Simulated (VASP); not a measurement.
# GeSe5 (P-6m2) in VASP: notebook, part 2 of 2

VASP 6.6.1. Earlier steps stand in the parts before.

### 3 Single point, PBE

This run uses another cell than the first one, of 26.82 Å³/atom.

The input, INCAR:

```
PREC     = Accurate       # precision mode
ENCUT    = 500            # plane-wave cutoff, eV
EDIFF    = 1E-6           # SCF threshold, eV
ISMEAR   = 0              # smearing method
SIGMA    = 0.2            # smearing width, eV
LREAL    = F              # projectors in reciprocal space
LASPH    = T              # aspherical terms in the spheres
NELM     = 120            # most SCF steps
ALGO     = Normal         # electronic algorithm
ISIF     = 2              # what is computed and relaxed
LWAVE    = F              # write WAVECAR
LCHARG   = F              # write CHGCAR
GGA      = PE             # functional
NBANDS   = 31             # bands
GGA_COMPAT= F
```

The input, KPOINTS:

```
Automatic mesh
0
Gamma
  6 6 1
```

The input, POSCAR:

```
GeSe5
1.0
    3.5406742230     -0.0000000031      0.0000000000
   -1.7703371088      3.0663138252      0.0000000000
    0.0000000000      0.0000000000     14.8230159260
Ge Se
1 5
Direct
    0.0000000000      0.0000000000      0.0000000000
    0.6666666667      0.3333333333      0.8867848387
    0.0000000000      0.0000000000      0.6204752121
    0.6666666667      0.3333333333      0.5000000000
    0.0000000000      0.0000000000      0.3795247879
    0.6666666667      0.3333333333      0.1132151613
```

Potentials or basis: VASP PAW PBE potentials, release 64 (Ge_d, Se).

On the command line:

```sh
cat potpaw_PBE.64/Ge_d/POTCAR potpaw_PBE.64/Se/POTCAR > POTCAR
mpirun -np 1 vasp_std > vasp.out
```

OUTCAR:

```text
PREC = Accurate
   ENCUT = 500
   EDIFF = 1E-6
   ISMEAR = 0
   LREAL = F
   LASPH = T
   NELM = 120
   ISIF = 2
   GGA = PE

 ion  position               nearest neighbor table
   1  0.000  0.000  0.000-   2 2.64   6 2.64   2 2.64   6 2.64   2 2.64   6 2.64
   2  0.667  0.333  0.887-   1 2.64   1 2.64   1 2.64
   3  0.000  0.000  0.620-   4 2.71   4 2.71   4 2.71
   4  0.667  0.333  0.500-   3 2.71   5 2.71   3 2.71   5 2.71   3 2.71   5 2.71
   5  0.000  0.000  0.380-   4 2.71   4 2.71   4 2.71
   6  0.667  0.333  0.113-   1 2.64   1 2.64   1 2.64

  LATTYP: Found a hexagonal cell.
 ALAT       =     3.5406742230
 C/A-ratio  =     4.1864952810

  Lattice vectors:

 A1 = (   3.5406742230,  -0.0000000031,   0.0000000000)
 A2 = (  -1.7703371088,   3.0663138252,   0.0000000000)
 A3 = (   0.0000000000,   0.0000000000,  14.8230159260)

Analysis of symmetry for initial positions (statically):
=====================================================================
 Subroutine PRICEL returns:
 Original cell was already a primitive cell.

 Routine SETGRP: Setting up the symmetry group for a
 hexagonal supercell.

 Subroutine GETGRP returns: Found 12 space group operations
 (whereof 12 operations were pure point group operations)
 out of a pool of 24 trial point group operations.

The static configuration has the point symmetry D_3h.

Analysis of symmetry for dynamics (positions and initial velocities):
=====================================================================
 Subroutine PRICEL returns:
 Original cell was already a primitive cell.

 Routine SETGRP: Setting up the symmetry group for a
 hexagonal supercell.

 Subroutine GETGRP returns: Found 12 space group operations
 (whereof 12 operations were pure point group operations)
 out of a pool of 24 trial point group operations.

The dynamic configuration has the point symmetry D_3h.

 Subroutine INISYM returns: Found 12 space group operations
 (whereof 12 operations are pure point group operations),
 and found     1 'primitive' translations

----------------------------------------------------------------------------------------

                                     Primitive cell

  volume of cell :     160.9308

  direct lattice vectors                    reciprocal lattice vectors
     3.540674223 -0.000000003  0.000000000     0.282432084  0.163062240  0.000000000
    -1.770337109  3.066313825  0.000000000     0.000000000  0.326124480  0.000000000
     0.000000000  0.000000000 14.823015926     0.000000000  0.000000000  0.067462654

  length of vectors
     3.540674223  3.540674223 14.823015926     0.326124480  0.326124480  0.067462654

  position of ions in fractional coordinates (direct lattice)
     0.000000000  0.000000000  0.000000000
     0.666666667  0.333333333  0.886784839
     0.000000000  0.000000000  0.620475212
     0.666666667  0.333333333  0.500000000
     0.000000000  0.000000000  0.379524788
     0.666666667  0.333333333  0.113215161

  ion indices of the primitive-cell ions
   primitive index   ion index
                 1           1
                 2           2
                 3           3
                 4           4
                 5           5
                 6           6

[... 27 lines left out ...]
            Coordinates               Weight
  0.000000  0.000000  0.000000      1.000000
  0.166667 -0.000000  0.000000      6.000000
  0.333333 -0.000000  0.000000      6.000000
  0.500000  0.000000  0.000000      3.000000
  0.166667  0.166667  0.000000      6.000000
  0.333333  0.166667  0.000000     12.000000
  0.333333  0.333333  0.000000      2.000000
   k-points           NKPTS =      7   k-points in BZ     NKDIM =      7   number of bands    NBANDS=     31
   number of dos      NEDOS =    301   number of ions     NIONS =      6
   total plane-waves  NPLWV =  84672
   dimension x,y,z NGX =    28 NGY =   28 NGZ =  108
   dimension x,y,z NGXF=    56 NGYF=   56 NGZF=  216
   ions per type =               1   5
   NGX,Y,Z   is equivalent  to a cutoff of  13.15, 13.15, 12.11 a.u.
   NGXF,Y,Z  is equivalent  to a cutoff of  26.29, 26.29, 24.23 a.u.
 SYSTEM =  unknown system
   PREC   = accura    normal or accurate (medium, high low for compatibility)
   ISTART =      0    job   : 0-new  1-cont  2-samecut
   ICHARG =      2    charge: 1-file 2-atom 10-const
   ISPIN  =      1    spin polarized calculation?
   LNONCOLLINEAR =      F non collinear calculations
   LSORBIT =      F    spin-orbit coupling
   LASPH  =      T    aspherical Exc in radial PAW
   ENCUT  =  500.0 eV  36.75 Ry    6.06 a.u.   6.46  6.46 27.03*2*pi/ulx,y,z
   NELM   =    120;   NELMIN=  2; NELMDL= -5     # of ELM steps
   EDIFF  = 0.1E-05   stopping-criterion for ELM
   LREAL  =      F    real-space projection
   EDIFFG = 0.1E-04   stopping-criterion for IOM
   NSW    =      0    number of steps for IOM
   IBRION =     -1    ionic relax: 0-MD 1-quasi-New 2-CG
   NFREE  =      0    steps in history (QN), initial steepest desc. (CG)
   ISIF   =      2    stress and relaxation
   ISYM   =      2    0-nonsym 1-usesym 2-fastsym
   POTIM  = 0.5000    time-step for ionic-motion
   TEBEG  =    0.0;   TEEND  =   0.0 temperature during run
   PSTRESS=    0.0 pullay stress
   NELECT =      44.0000    total number of electrons
   NUPDOWN=      -1.0000    fix difference up-down
   EMIN   =  10.00;   EMAX   =-10.00  energy-range for DOS
   EFERMI =   0.00;   METHOD = LEGACY
   ISMEAR =     0;   SIGMA  =   0.20  broadening in eV -4-tet -1-fermi 0-gaus
   EFERMI_NEDOS =   21; number of points for ismear=-14 and -15
   IALGO  =     38    algorithm
   IMIX   =      4    mixing-type and parameters
     AMIX     =   0.40;   BMIX     =  1.00
     AMIX_MAG =   1.60;   BMIX_MAG =  1.00
  volume/ion in A,a.u.               =      26.82       181.00
  Fermi-wavevector in a.u.,A,eV,Ry     =   1.062542  2.007913 15.360909  1.128995
  Thomas-Fermi vector in A             =   2.197996
   LORBIT       =      0    0 simple, 1 ext, 2 COOP (PROOUT), +10 PAW based schemes
   GGA     = PE    functional components
   LHFCALC =     F    Hartree Fock is set to
   AEXX    =    0.0000 exact exchange contribution
   IVDW    =     0    specifies the selected vdW correction
   LEPSILON=     F    determine dielectric tensor
   LRPA    =     F    only Hartree local field effects (RPA)
 non-spin polarized calculation
 Gauss-broadening in eV      SIGMA  =   0.20
  energy-cutoff  :      500.00
  volume of cell :      160.93
 maximum number of plane-waves:      4117
 NGX is ok and might be reduce to    28

 number of electron      44.0000016 magnetization

 Free energy of the ion-electron system (eV)
  ---------------------------------------------------
  ext. energy  EPLUGINS =         0.00000000
  ---------------------------------------------------
  free energy    TOTEN  =       -20.27879846 eV

  energy without entropy =      -20.20382507  energy(sigma->0) =      -20.24131176

 E-fermi :   2.8893     XC(G=0):  -8.8888

 val. band max:        2.7937400079   @ k =   0.3333   0.3333   0.0000
 cond. band min:       2.9542184466   @ k =   0.3333  -0.0000   0.0000
 fundamental gap:      0.1604784387
 Fermi energy:         2.8892604858

 k-point     1 :       0.0000    0.0000    0.0000
  band No.  band energies     occupation
      1     -22.0733      2.00000
      2     -22.0733      2.00000
      3     -22.0313      2.00000
      4     -22.0313      2.00000
      5     -22.0256      2.00000
      6     -13.6025      2.00000
[... 227 lines left out ...]
     30       9.8168      0.00000
     31      11.1035      0.00000

------------------------ aborting loop because EDIFF is reached ----------------------------------------

  FORCE on cell =-STRESS in cart. coord.  units (eV):
  Direction    XX          YY          ZZ          XY          YZ          ZX
  --------------------------------------------------------------------------------------
  -------------------------------------------------------------------------------------
  Total        0.3335306      0.3335306      0.7194717      0.0000000      0.0000000      0.0000000
  in kB        3.3205274      3.3205274      7.1628380      0.0000000      0.0000000      0.0000000
  external PRESSURE =       4.6012976 kB  Pullay stress =       0.0000000 kB

 VOLUME and BASIS-vectors are now :
 -----------------------------------------------------------------------------
  energy-cutoff  :      500.00
  volume of cell :      160.93
      direct lattice vectors                 reciprocal lattice vectors
     3.540674223 -0.000000003  0.000000000     0.282432084  0.163062240  0.000000000
    -1.770337109  3.066313825  0.000000000     0.000000000  0.326124480  0.000000000
     0.000000000  0.000000000 14.823015926     0.000000000  0.000000000  0.067462654

 POSITION                                       TOTAL-FORCE (eV/Angst)
 -----------------------------------------------------------------------------------
      0.00000      0.00000      0.00000         0.000000     -0.000000      0.000000
      1.77034      1.02210     13.14483         0.000000     -0.000000     -0.090156
      0.00000      0.00000      9.19731         0.000000      0.000000      0.071335
      1.77034      1.02210      7.41151        -0.000000      0.000000      0.000000
      0.00000      0.00000      5.62570         0.000000      0.000000     -0.071335
      1.77034      1.02210      1.67819         0.000000      0.000000      0.090156
 -----------------------------------------------------------------------------------
    total drift:                               -0.000000      0.000000      0.000000

  FREE ENERGIE OF THE ION-ELECTRON SYSTEM (eV)
  ---------------------------------------------------
  free  energy   TOTEN  =       -20.2787984617 eV

  energy  without entropy=      -20.2038250675  energy(sigma->0) =      -20.24131176
```

It took 35 s on 1 thread of Intel Xeon 8481C, shared host; peak memory 0.27 GiB.

Results:

* Free energy: -20.2788 eV
* Pressure: 0.5 GPa
* Largest force: 0.090 eV/Å
* Band gap on the k mesh: zero (bands 22 and 23 overlap by 1.08 eV)

Forces on the atoms (eV/Å):
```
Ge   0.000  0.000  0.000
Se   0.000  0.000 -0.090
Se   0.000  0.000  0.071
Se   0.000  0.000  0.000
Se   0.000  0.000 -0.071
Se   0.000  0.000  0.090
```

Caveat: the k points lie up to 0.42 Å⁻¹ apart, too coarse for converged energies and pressures of a metal; this functional lacks dispersion, which binds layers or chains, so the pressure and a relaxed spacing across them are unreliable.

The gap in the log of VASP goes by the Fermi energy; the results here count the filled bands.